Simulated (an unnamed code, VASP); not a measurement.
## LiNbO3: VASP beside the unnamed code

The input INCAR:

```
SYSTEM = LiNbO3
PREC     = Accurate       ! precision mode
ENCUT    = 750            ! plane-wave cutoff, eV
EDIFF    = 1E-6           ! SCF threshold, eV
ISMEAR   = 0              ! smearing method
SIGMA    = 0.02           ! smearing width, eV
LREAL    = .False.        ! projectors in reciprocal space
LASPH    = .True.         ! aspherical terms in the spheres
NELM     = 120            ! most SCF steps
ALGO     = Normal         ! electronic algorithm
ISIF     = 2              ! what is computed and relaxed
LWAVE    = .False.        ! write WAVECAR
LCHARG   = .True.         ! write CHGCAR
GGA      = PE             ! functional
LELF     = .True.         ! ELF
LVHAR    = .True.       
NBANDS   = 45             ! bands
GGA_COMPAT= .False.
```

Contents of KPOINTS:

```
Automatic mesh
0
Gamma
  6 6 6
  0 0 0
```

Contents of POSCAR:

```
LiNbO3
1.0
    2.5943019545      1.4978209318      4.6703103698
   -2.5943019545      1.4978209318      4.6703103698
    0.0000000000     -2.9956418635      4.6703103698
Li Nb O
2 2 6
Direct
    0.2816315958      0.2816315958      0.2816315958
    0.7816315958      0.7816315958      0.7816315958
    0.0003606267      0.0003606267      0.0003606267
    0.5003606267      0.5003606267      0.5003606267
    0.1106045634      0.3581129874      0.7211052266
    0.7211052266      0.1106045634      0.3581129874
    0.3581129874      0.7211052266      0.1106045634
    0.2211052266      0.8581129874      0.6106045634
    0.8581129874      0.6106045634      0.2211052266
    0.6106045634      0.2211052266      0.8581129874
```

Input for the unnamed code:

```yaml
crystal:
  lattice:
    - [2.5943019545, 1.4978209318, 4.6703103698]
    - [-2.5943019545, 1.4978209318, 4.6703103698]
    - [0.0, -2.9956418635, 4.6703103698]
  atoms:
    - { symbol: Li, position: [0.2816315958, 0.2816315958, 0.2816315958] }
    - { symbol: Li, position: [0.7816315958, 0.7816315958, 0.7816315958] }
    - { symbol: Nb, position: [0.0003606267, 0.0003606267, 0.0003606267] }
    - { symbol: Nb, position: [0.5003606267, 0.5003606267, 0.5003606267] }
    - { symbol: O, position: [0.1106045634, 0.3581129874, 0.7211052266] }
    - { symbol: O, position: [0.7211052266, 0.1106045634, 0.3581129874] }
    - { symbol: O, position: [0.3581129874, 0.7211052266, 0.1106045634] }
    - { symbol: O, position: [0.2211052266, 0.8581129874, 0.6106045634] }
    - { symbol: O, position: [0.8581129874, 0.6106045634, 0.2211052266] }
    - { symbol: O, position: [0.6106045634, 0.2211052266, 0.8581129874] }
basis: {}
kpoints:
  mp_grid: { grid: [6, 6, 6] }
  band_path:
    path:
      - [[0.0, 0.0, 0.0], [-0.5, -0.5, -0.5], [-0.5, -0.23523712, -0.76476288]]
      - [[-0.23523712, 0.23523712, -0.5], [0.0, 0.0, -0.5], [0.0, 0.0, 0.0], [0.0, 0.36761856, -0.36761856]]
      - [[-0.36761856, 0.0, -0.63238144], [-0.5, 0.0, -0.5], [0.0, 0.0, 0.0]]
    npoints: 10
hamiltonian:
  xc: pbe
  pseudopotentials: { kind: nc }
scf:
  occupations: { method: gaussian, width: 0.02 }
  n_extra_bands: 11
output:
  forces: true
  stress: true
  eigenvalues: true
```

Alike in both runs: task single point; functional PBE; k mesh 6 × 6 × 6; occupations gaussian, width 0.02 eV; no spin polarisation.

|  | VASP | unnamed code |
| --- | --- | --- |
| version | VASP 6.6.1 | unnamed code |
| potentials or method | VASP PAW PBE potentials, release 64 (Li_sv, Nb_sv, O) | scalar-relativistic, plane waves |
| plane-wave cutoff (eV) | 750 | 1240 |
| valence electrons in the cell | 68 | 68 |

|  | VASP | unnamed code | unnamed code less VASP |
| --- | --- | --- | --- |
| gap on the k mesh at the Fermi level (eV) | 3.55 | 3.56 | +0.009 |
| least direct gap on the mesh (eV) | 3.57 | 3.58 | +0.008 |
| pressure (GPa) | -0.4 | 0.0 | +0.41 |
| rms of the force components (eV/Å) | 0.005 | 0.000 | -0.0048 |

Atom by atom the forces differ by 0.005 eV/Å (rms over components).

Time and hardware:

- unnamed code: 25 s of wall time on 4 threads of an Intel Xeon Platinum 8375C (Ice Lake), started by `dft run input.yaml --threads 4 --pin off --max-ram 10240MiB --backend cpu --events-out ev --progress --plain --runs-dir out`.

Each time is that of a single run on a host shared with other jobs, which can slow it. A run may also have computed things that aren't shown. The unnamed code was a development build.
